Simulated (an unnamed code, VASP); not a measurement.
This is a calculation of Sn3Se for the unnamed code.

The input input.yaml:

```yaml
crystal:
  lattice:
    - [4.741879, 0.0, 0.0]
    - [0.0, 4.741879, 0.0]
    - [0.0, 0.0, 4.741879]
  atoms:
    - { symbol: Sn, position: [0.503798, 0.504002, -0.001901] }
    - { symbol: Sn, position: [0.511209, -0.008381, 0.498967] }
    - { symbol: Sn, position: [0.004186, 0.509451, 0.512005] }
    - { symbol: Se, position: [0.004789, -0.007706, -0.000277] }
hamiltonian:
  xc: pbe
  pseudopotentials: { kind: paw }
kpoints:
  mp_grid: { grid: [6, 6, 6] }
scf:
  occupations: { method: fermi_dirac, width: 0.05 }
output:
  forces: true
  stress: true
  eigenvalues: true
```

Potentials or basis: unnamed-code PAW.

Run with:

```sh
$ dft run input.yaml --threads 2 --pin off --max-ram 5120MiB --backend cpu --events-out ev --progress --plain --runs-dir out
```

Problem. Set up the same calculation for VASP 6.6.1. Potentials there: VASP PAW PBE potentials, release 64 (Sn_d, Se).

Solution. As run (the cutoff follows the program's own potentials):

File INCAR:

```
ALGO     = Normal         # electronic algorithm
EDIFF    = 1E-7           # SCF threshold, eV
ENCUT    = 520            # plane-wave cutoff, eV
GGA      = PE             # functional
ISIF     = 2              # what is computed and relaxed
ISMEAR   = -1             # smearing method
LASPH    = T              # aspherical terms in the spheres
LCHARG   = F              # write CHGCAR
LREAL    = F              # projectors in reciprocal space
LWAVE    = F              # write WAVECAR
NBANDS   = 32             # bands
NELM     = 80             # most SCF steps
PREC     = Accurate       # precision mode
SIGMA    = 0.05           # smearing width, eV
```

The input KPOINTS:

```
k-points
0
Gamma
  6 6 6
```

The input POSCAR:

```
Sn3Se
1.0
    4.7418790000      0.0000000000      0.0000000000
    0.0000000000      4.7418790000      0.0000000000
    0.0000000000      0.0000000000      4.7418790000
Sn Se
3 1
Direct
    0.5037980000      0.5040020000     -0.0019010000
    0.5112090000     -0.0083810000      0.4989670000
    0.0041860000      0.5094510000      0.5120050000
    0.0047890000     -0.0077060000     -0.0002770000
```

Potentials or basis: VASP PAW PBE potentials, release 64 (Sn_d, Se).

Run with:

```console
$ cat potpaw_PBE.64/Sn_d/POTCAR potpaw_PBE.64/Se/POTCAR > POTCAR
$ mpirun -np 1 vasp_std > vasp.out
```

Both were run:

|  | VASP | unnamed code | unnamed code less VASP |
| --- | --- | --- | --- |
| gap on the k mesh at the Fermi level (eV) | none | none | - |
| pressure (GPa) | 0.3 | 0.3 | +0.03 |
| rms of the force components (eV/Å) | 0.067 | 0.067 | -0.0004 |

Atom by atom the forces differ by 0.000 eV/Å (rms over components). A gap of «none» marks a metal or a gap that the smearing closes. VASP's potentials hold 48 valence electrons a cell and the unnamed code's 58, so a difference there can come from the potentials and not from the codes.

How long it took:

|  | unnamed code | VASP |
| --- | --- | --- |
| wall time | 27 s | not given |
| run on | 2 threads | 1 core |
| processor | Intel Xeon at 2.5 GHz (Skylake/Cascade Lake) | Intel Xeon 8259CL |
| launch command | `dft run input.yaml --threads 2 --pin off --max-ram 5120MiB --backend cpu --events-out ev --progress --plain --runs-dir out` | `mpirun -np 1 vasp_std > vasp.out` |

Each run was timed once on a shared host, so it is rough. A time includes anything else that the run computed. The unnamed code was a development build.
